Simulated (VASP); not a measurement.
## NaMoO3: single point with LDA

The system is NaMoO3.

```
Na Mo O
1.0
     3.94888    0.00000    0.00000
     0.00000    3.94888    0.00000
     0.00000    0.00000    3.94888
Na Mo O
1 1 3
Direct
  0.50608 0.50608 0.50000
  0.00184 0.00184 0.00000
  0.50161 0.00162 0.00000
  0.00162 0.50161 0.00000
  0.00150 0.00150 0.50000
```

```
Program             : VASP 6.6.1
Task                : single point
Functional          : LDA
Potentials or basis : VASP PAW LDA potentials, release 64 (Na_pv, Mo_sv, O)
Cutoff              : 600 eV
k mesh              : 4 × 4 × 4
Occupations         : methfessel-paxton, width 0.15 eV
Spin                : no spin polarisation
```

```json
{
  "Pressure": "-15.6 GPa",
  "Largest force": "0.012 eV/Å",
  "Band gap on the k mesh": "zero (an odd number of electrons rules out a gap without spin polarisation)"
}
```

Forces on the atoms (eV/Å):
```
Na  -0.005 -0.005  0.000
Mo   0.008  0.008  0.000
O    0.004 -0.005  0.000
O   -0.005  0.004  0.000
O   -0.002 -0.002  0.000
```

Levels at points of the mesh, in eV from the Fermi level:
```csv
k point,band 17,band 18,band 19,band 20,band 21,band 22
"(0.00, 0.00, 0.00)",-2.99,-2.99,-2.99,-1.58,-1.58,-1.58
"(0.50, 0.00, 0.00)",-3.58,-3.05,-3.05,-1.52,1.17,1.17
"(0.00, 0.00, 0.50)",-3.58,-3.05,-3.05,-1.52,1.17,1.17
"(0.50, 0.50, 0.00)",-4.01,-4.01,-2.14,1.18,1.18,2.07
"(0.00, 0.50, 0.50)",-4.01,-4.01,-2.14,1.18,1.18,2.07
"(0.50, 0.50, 0.50)",-2.12,-2.12,-2.12,2.11,2.11,2.11
```

Wall time 24 s on 1 thread of Intel Xeon 8481C, with other jobs on the host, peak memory 0.18 GiB.

Caveat: the k points lie up to 0.40 Å⁻¹ apart, too coarse for converged energies and pressures of a metal; an odd number of electrons without spin polarisation forces a metal; a magnetic or distorted state may lie lower.
